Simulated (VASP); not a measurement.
# Mo2W3 (P6/mmm) in VASP: single point with PBE

Aim: the single point of Mo2W3 with PBE.

Everything below comes from runs of VASP 6.6.1. Logs are shortened: lines on timing, memory, paths and dates and some standing lists are left out, and cuts for length are marked.

### 1 The cell of the first run

It takes space group P6/mmm (No. 191, hexagonal). Conventional cell: a = 4.522 Å, b = 4.522 Å, c = 7.209 Å, α = 90.00°, β = 90.00°, γ = 120.00°. Within 3.4 Å of Mo (site symmetry -6m2) lie 3 Mo at 2.61 Å and 3 W at 2.61 Å. Within 3.1 Å of W (site symmetry 6mm) lie 2 W at 2.32 to 2.44 Å. Within 3.2 Å of W (site symmetry 6/mmm) lie 2 W at 2.44 Å and 6 Mo at 2.61 Å.

The cell was generated, and may not be a known phase.

### 2 Single point, PBE

INCAR reads:

```
PREC = Accurate
ENCUT = 500
EDIFF = 1E-6
ISMEAR = 0
SIGMA = 0.2
LREAL = False
LASPH = True
NELM = 120
ALGO = Normal
ISIF = 2
LWAVE = False
LCHARG = True
GGA = PE
LELF = True
LVHAR = True
NBANDS = 43
GGA_COMPAT = False
```

KPOINTS reads:

```
regular mesh
0
Gamma
  5 5 3
```

POSCAR reads:

```
Mo2W3
1.0
    4.5216461081     -0.0000000032      0.0000000000
   -2.2608230513      3.9158603982      0.0000000000
    0.0000000000      0.0000000000      7.2085224390
Mo W
2 3
Direct
    0.3333333333      0.6666666667      0.0000000000
    0.6666666667      0.3333333333      0.0000000000
    0.0000000000      0.0000000000      0.6610508503
    0.0000000000      0.0000000000      0.3389491497
    0.0000000000      0.0000000000      0.0000000000
```

Potentials or basis: VASP PAW PBE potentials, release 64 (Mo_sv, W_sv).

The run is started by

```bash
cat potpaw_PBE.64/Mo_sv/POTCAR potpaw_PBE.64/W_sv/POTCAR > POTCAR
mpirun -np 1 vasp_std > vasp.out
```

OUTCAR:

```text
PREC = Accurate
   ENCUT = 500
   EDIFF = 1E-6
   ISMEAR = 0
   LREAL = False
   LASPH = True
   NELM = 120
   ISIF = 2
   GGA = PE

 ion  position               nearest neighbor table
   1  0.333  0.667  0.000-   2 2.61   5 2.61   2 2.61   5 2.61   5 2.61   2 2.61
   2  0.667  0.333  0.000-   1 2.61   5 2.61   1 2.61   5 2.61   5 2.61   1 2.61
   3  0.000  0.000  0.661-   4 2.32   5 2.44
   4  0.000  0.000  0.339-   3 2.32   5 2.44
   5  0.000  0.000  0.000-   3 2.44   4 2.44   1 2.61   2 2.61   2 2.61   1 2.61   2 2.61   1 2.61

  LATTYP: Found a hexagonal cell.
 ALAT       =     4.5216461081
 C/A-ratio  =     1.5942252593

  Lattice vectors:

 A1 = (   4.5216461081,  -0.0000000032,   0.0000000000)
 A2 = (  -2.2608230513,   3.9158603982,   0.0000000000)
 A3 = (   0.0000000000,   0.0000000000,   7.2085224390)

Analysis of symmetry for initial positions (statically):
=====================================================================
 Subroutine PRICEL returns:
 Original cell was already a primitive cell.

 Routine SETGRP: Setting up the symmetry group for a
 hexagonal supercell.

 Subroutine GETGRP returns: Found 24 space group operations
 (whereof 24 operations were pure point group operations)
 out of a pool of 24 trial point group operations.

The static configuration has the point symmetry D_6h.

Analysis of symmetry for dynamics (positions and initial velocities):
=====================================================================
 Subroutine PRICEL returns:
 Original cell was already a primitive cell.

 Routine SETGRP: Setting up the symmetry group for a
 hexagonal supercell.

 Subroutine GETGRP returns: Found 24 space group operations
 (whereof 24 operations were pure point group operations)
 out of a pool of 24 trial point group operations.

The dynamic configuration has the point symmetry D_6h.

 Subroutine INISYM returns: Found 24 space group operations
 (whereof 24 operations are pure point group operations),
 and found     1 'primitive' translations

----------------------------------------------------------------------------------------

                                     Primitive cell

  volume of cell :     127.6351

  direct lattice vectors                    reciprocal lattice vectors
     4.521646108 -0.000000003  0.000000000     0.221158396  0.127685859  0.000000000
    -2.260823051  3.915860398  0.000000000     0.000000000  0.255371719  0.000000000
     0.000000000  0.000000000  7.208522439     0.000000000  0.000000000  0.138724684

  length of vectors
     4.521646108  4.521646108  7.208522439     0.255371719  0.255371719  0.138724684

  position of ions in fractional coordinates (direct lattice)
     0.333333333  0.666666667  0.000000000
     0.666666667  0.333333333  0.000000000
     0.000000000  0.000000000  0.661050850
     0.000000000  0.000000000  0.338949150
     0.000000000  0.000000000  0.000000000

  ion indices of the primitive-cell ions
   primitive index   ion index
                 1           1
                 2           2
                 3           3
                 4           4
                 5           5

----------------------------------------------------------------------------------------

 KPOINTS: regular mesh

Automatic generation of k-mesh.
 Grid dimensions read from file:
 generate k-points for:    5    5    3

 Generating k-lattice:

  Cartesian coordinates                     Fractional coordinates (reciprocal lattice)
     0.044231679  0.025537172  0.000000000     0.200000000 -0.000000000  0.000000000
     0.000000000  0.051074344  0.000000000     0.000000000  0.200000000  0.000000000
     0.000000000  0.000000000  0.046241561     0.000000000  0.000000000  0.333333333

  Length of vectors
     0.051074344  0.051074344  0.046241561

  Shift w.r.t. Gamma in fractional coordinates (k-lattice)
     0.000000000  0.000000000  0.000000000

 Subroutine IBZKPT returns following result:
 ===========================================

 Found     10 irreducible k-points:

 Following reciprocal coordinates:
            Coordinates               Weight
  0.000000  0.000000  0.000000      1.000000
  0.200000  0.000000  0.000000      6.000000
  0.400000  0.000000  0.000000      6.000000
  0.200000  0.200000  0.000000      6.000000
  0.400000  0.200000  0.000000      6.000000
  0.000000  0.000000  0.333333      2.000000
  0.200000  0.000000  0.333333     12.000000
  0.400000  0.000000  0.333333     12.000000
  0.200000  0.200000  0.333333     12.000000
  0.400000  0.200000  0.333333     12.000000
   k-points           NKPTS =     10   k-points in BZ     NKDIM =     10   number of bands    NBANDS=     43
   number of dos      NEDOS =    301   number of ions     NIONS =      5
   total plane-waves  NPLWV =  69984
   dimension x,y,z NGX =    36 NGY =   36 NGZ =   54
   dimension x,y,z NGXF=    72 NGYF=   72 NGZF=  108
   ions per type =               2   3
   NGX,Y,Z   is equivalent  to a cutoff of  13.24, 13.24, 12.45 a.u.
   NGXF,Y,Z  is equivalent  to a cutoff of  26.47, 26.47, 24.91 a.u.
 SYSTEM =  unknown system
   PREC   = accura    normal or accurate (medium, high low for compatibility)
   ISTART =      0    job   : 0-new  1-cont  2-samecut
   ICHARG =      2    charge: 1-file 2-atom 10-const
   ISPIN  =      1    spin polarized calculation?
   LNONCOLLINEAR =      F non collinear calculations
   LSORBIT =      F    spin-orbit coupling
   LASPH  =      T    aspherical Exc in radial PAW
   ENCUT  =  500.0 eV  36.75 Ry    6.06 a.u.   8.24  8.24 13.14*2*pi/ulx,y,z
   NELM   =    120;   NELMIN=  2; NELMDL= -5     # of ELM steps
   EDIFF  = 0.1E-05   stopping-criterion for ELM
   LREAL  =      F    real-space projection
   EDIFFG = 0.1E-04   stopping-criterion for IOM
   NSW    =      0    number of steps for IOM
   IBRION =     -1    ionic relax: 0-MD 1-quasi-New 2-CG
   NFREE  =      0    steps in history (QN), initial steepest desc. (CG)
   ISIF   =      2    stress and relaxation
   ISYM   =      2    0-nonsym 1-usesym 2-fastsym
   POTIM  = 0.5000    time-step for ionic-motion
   TEBEG  =    0.0;   TEEND  =   0.0 temperature during run
   PSTRESS=    0.0 pullay stress
   NELECT =      70.0000    total number of electrons
   NUPDOWN=      -1.0000    fix difference up-down
   EMIN   =  10.00;   EMAX   =-10.00  energy-range for DOS
   EFERMI =   0.00;   METHOD = LEGACY
   ISMEAR =     0;   SIGMA  =   0.20  broadening in eV -4-tet -1-fermi 0-gaus
   EFERMI_NEDOS =   21; number of points for ismear=-14 and -15
   IALGO  =     38    algorithm
   IMIX   =      4    mixing-type and parameters
     AMIX     =   0.40;   BMIX     =  1.00
     AMIX_MAG =   1.60;   BMIX_MAG =  1.00
  volume/ion in A,a.u.               =      25.53       172.26
  Fermi-wavevector in a.u.,A,eV,Ry     =   1.340039  2.532307 24.432051  1.795705
  Thomas-Fermi vector in A             =   2.468384
   LORBIT       =      0    0 simple, 1 ext, 2 COOP (PROOUT), +10 PAW based schemes
   GGA     = PE    functional components
   LHFCALC =     F    Hartree Fock is set to
   AEXX    =    0.0000 exact exchange contribution
   IVDW    =     0    specifies the selected vdW correction
   LEPSILON=     F    determine dielectric tensor
   LRPA    =     F    only Hartree local field effects (RPA)
 non-spin polarized calculation
 Gauss-broadening in eV      SIGMA  =   0.20
  energy-cutoff  :      500.00
  volume of cell :      127.64
 maximum number of plane-waves:      3273
 NGX is ok and might be reduce to    36

 number of electron      69.9999995 magnetization

 Free energy of the ion-electron system (eV)
  ---------------------------------------------------
  ext. energy  EPLUGINS =         0.00000000
  ---------------------------------------------------
  free energy    TOTEN  =       -47.27604372 eV

  energy without entropy =      -47.10648271  energy(sigma->0) =      -47.19126322

 E-fermi :   5.6763     XC(G=0): -10.4300

 val. band max:        5.6636331572   @ k =   0.4000   0.2000   0.3333
 cond. band min:       5.6779839258   @ k =   0.2000   0.2000   0.0000
 fundamental gap:      0.0143507685
 Fermi energy:         5.6762784799

 k-point     1 :       0.0000    0.0000    0.0000
  band No.  band energies     occupation
      1     -68.4812      2.00000
      2     -68.2817      2.00000
      3     -67.7477      2.00000
      4     -55.3268      2.00000
      5     -55.0502      2.00000
      6     -33.3295      2.00000
[... 35 lines left out ...]
     42       6.7936      0.00000
     43       7.8540      0.00000

 k-point     2 :       0.2000    0.0000    0.0000
  band No.  band energies     occupation
      1     -68.4812      2.00000
      2     -68.2816      2.00000
      3     -67.7474      2.00000
      4     -55.3052      2.00000
      5     -55.0742      2.00000
      6     -33.3294      2.00000
[... 35 lines left out ...]
     42       7.0429      0.00000
     43       7.1982      0.00000

 k-point     3 :       0.4000    0.0000    0.0000
  band No.  band energies     occupation
      1     -68.4812      2.00000
      2     -68.2816      2.00000
      3     -67.7470      2.00000
      4     -55.2538      2.00000
      5     -55.1294      2.00000
      6     -33.3292      2.00000
[... 35 lines left out ...]
     42       7.7213      0.00000
     43       7.7874      0.00000

 k-point     4 :       0.2000    0.2000    0.0000
  band No.  band energies     occupation
      1     -68.4812      2.00000
      2     -68.2816      2.00000
      3     -67.7471      2.00000
      4     -55.2665      2.00000
      5     -55.1160      2.00000
      6     -33.3292      2.00000
[... 35 lines left out ...]
     42       7.1806      0.00000
     43       7.3592      0.00000

 k-point     5 :       0.4000    0.2000    0.0000
  band No.  band energies     occupation
      1     -68.4812      2.00000
      2     -68.2816      2.00000
      3     -67.7469      2.00000
      4     -55.2214      2.00000
      5     -55.1630      2.00000
      6     -33.3292      2.00000
[... 35 lines left out ...]
     42       7.6558      0.00000
     43       7.6955      0.00000

 k-point     6 :       0.0000    0.0000    0.3333
  band No.  band energies     occupation
      1     -68.4752      2.00000
      2     -68.2900      2.00000
      3     -67.7452      2.00000
      4     -55.3267      2.00000
      5     -55.0502      2.00000
      6     -33.6328      2.00000
[... 35 lines left out ...]
     42       6.8076      0.00000
     43       6.9887      0.00000

 k-point     7 :       0.2000    0.0000    0.3333
  band No.  band energies     occupation
      1     -68.4752      2.00000
      2     -68.2900      2.00000
      3     -67.7450      2.00000
      4     -55.3052      2.00000
      5     -55.0742      2.00000
      6     -33.6322      2.00000
[... 35 lines left out ...]
     42       7.0074      0.00000
     43       7.3098      0.00000

 k-point     8 :       0.4000    0.0000    0.3333
  band No.  band energies     occupation
      1     -68.4752      2.00000
      2     -68.2900      2.00000
      3     -67.7446      2.00000
      4     -55.2538      2.00000
      5     -55.1294      2.00000
      6     -33.6311      2.00000
[... 35 lines left out ...]
     42       7.4240      0.00000
     43       7.6855      0.00000

 k-point     9 :       0.2000    0.2000    0.3333
  band No.  band energies     occupation
      1     -68.4752      2.00000
      2     -68.2900      2.00000
      3     -67.7447      2.00000
      4     -55.2665      2.00000
      5     -55.1160      2.00000
      6     -33.6313      2.00000
[... 35 lines left out ...]
     42       7.1791      0.00000
     43       7.4053      0.00000

 k-point    10 :       0.4000    0.2000    0.3333
  band No.  band energies     occupation
      1     -68.4752      2.00000
      2     -68.2900      2.00000
      3     -67.7445      2.00000
      4     -55.2214      2.00000
      5     -55.1630      2.00000
      6     -33.6308      2.00000
[... 35 lines left out ...]
     42       7.6942      0.00000
     43       7.8488      0.00000

------------------------ aborting loop because EDIFF is reached ----------------------------------------

  FORCE on cell =-STRESS in cart. coord.  units (eV):
  Direction    XX          YY          ZZ          XY          YZ          ZX
  --------------------------------------------------------------------------------------
  -------------------------------------------------------------------------------------
  Total        0.5111607      0.5111607      0.7031269     -0.0000000      0.0000000      0.0000000
  in kB        6.4164967      6.4164967      8.8262109     -0.0000000      0.0000000      0.0000000
  external PRESSURE =       7.2197348 kB  Pullay stress =       0.0000000 kB

 VOLUME and BASIS-vectors are now :
 -----------------------------------------------------------------------------
  energy-cutoff  :      500.00
  volume of cell :      127.64
      direct lattice vectors                 reciprocal lattice vectors
     4.521646108 -0.000000003  0.000000000     0.221158396  0.127685859  0.000000000
    -2.260823051  3.915860398  0.000000000     0.000000000  0.255371719  0.000000000
     0.000000000  0.000000000  7.208522439     0.000000000  0.000000000  0.138724684

 POSITION                                       TOTAL-FORCE (eV/Angst)
 -----------------------------------------------------------------------------------
      0.00000      2.61057      0.00000        -0.000000      0.000000      0.000000
      2.26082      1.30529      0.00000         0.000000     -0.000000      0.000000
      0.00000      0.00000      4.76520        -0.000000      0.000000      0.086884
      0.00000      0.00000      2.44332         0.000000      0.000000     -0.086884
      0.00000      0.00000      0.00000        -0.000000      0.000000      0.000000
 -----------------------------------------------------------------------------------
    total drift:                                0.000000      0.000000      0.000000

  FREE ENERGIE OF THE ION-ELECTRON SYSTEM (eV)
  ---------------------------------------------------
  free  energy   TOTEN  =       -47.2760437196 eV

  energy  without entropy=      -47.1064827141  energy(sigma->0) =      -47.19126322
```

It took 1.7 min on 1 thread of Intel Xeon 8481C, shared host; peak memory 0.26 GiB.

What came out:

```yaml
Free_energy: -47.2760 eV
Pressure: 0.7 GPa
Largest_force: 0.087 eV/Å
Band_gap_on_the_k_mesh: zero (bands 35 and 36 overlap by 0.99 eV)
```

Forces on the atoms (eV/Å):
```
Mo   0.000  0.000  0.000
Mo   0.000  0.000  0.000
W    0.000  0.000  0.087
W    0.000  0.000 -0.087
W    0.000  0.000  0.000
```

Caveat: spin-orbit coupling is left out, which moves the levels of the heavy elements.
